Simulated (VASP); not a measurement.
Wanted: the native input for a VASP 6.6.1 run.

* Task: relaxation of cell and atoms
* Functional: PBE
* Potentials or basis: VASP PAW PBE potentials, release 64 (Si, Ni)
* Cutoff: 600 eV
* k mesh: 4 × 4 × 6
* Occupations: gaussian, width 0.1 eV
* Spin: no spin polarisation
* Dipole correction: no
* Further INCAR settings: ALGO = Normal; EDIFF = 1e-06; IBRION = 2; EDIFFG = -0.04; NSW = 90; ISIF = 3

The structure of Si2Ni lies in POSCAR:

```
Si2Ni
1.0
    4.3153907135      0.0000000000      0.0000000000
    0.0000000000      5.2669010630      0.0000000000
    0.0000000000      0.0000000000      3.2879537219
Si Ni
4 2
Direct
    0.2004000000      0.3787000000      0.0000000000
    0.7996000000      0.6213000000      0.0000000000
    0.7004000000      0.1213000000      0.5000000000
    0.2996000000      0.8787000000      0.5000000000
    0.0000000000      0.0000000000      0.0000000000
    0.5000000000      0.5000000000      0.5000000000
```

These files were run (other wordings do the same):

INCAR

```
  PREC = Accurate
  ENCUT = 600
  EDIFF = 1E-6
  ISMEAR = 0
  SIGMA = 0.1
  LREAL = F
  LASPH = T
  NELM = 60
  ALGO = Normal
  ISIF = 3
  LWAVE = F
  LCHARG = F
  GGA = PE
  IBRION = 2
  NSW = 90
  EDIFFG = -0.04
```

KPOINTS

```
Automatic mesh
0
Gamma
  4 4 6
```

Potentials or basis: VASP PAW PBE potentials, release 64 (Si, Ni).

The run is started by

```console
$ cat potpaw_PBE.64/Si/POTCAR potpaw_PBE.64/Ni/POTCAR > POTCAR
$ mpirun -np 1 vasp_std > vasp.out
```

Results of the run:

```json
{
 "Relaxed volume": "13.72 Å³/atom",
 "Relaxed cell": "a = 5.557 Å, b = 5.608 Å, c = 2.641 Å, α = 90.00°, β = 90.00°, γ = 90.00°",
 "Space group after relaxing (to 0.1 Å)": "Pnnm (No. 58)",
 "Energy gained by relaxing": "487.0 meV/atom",
 "Ionic steps": "31",
 "Pressure after relaxing": "-0.2 GPa",
 "Largest force after relaxing": "0.037 eV/Å",
 "Band gap on the k mesh": "zero (bands 18 and 19 overlap by 0.94 eV)"
}
```

Caveat: the k points lie up to 0.40 Å⁻¹ apart in the final cell, too coarse for converged energies and pressures of a metal; a cell axis changed by over 15 % at a fixed basis, so the end point is rough.

Run time: 11 min on 1 thread of Intel(R) Xeon(R) 6975P-C (Granite Rapids) (shared host), peak memory 0.24 GiB.
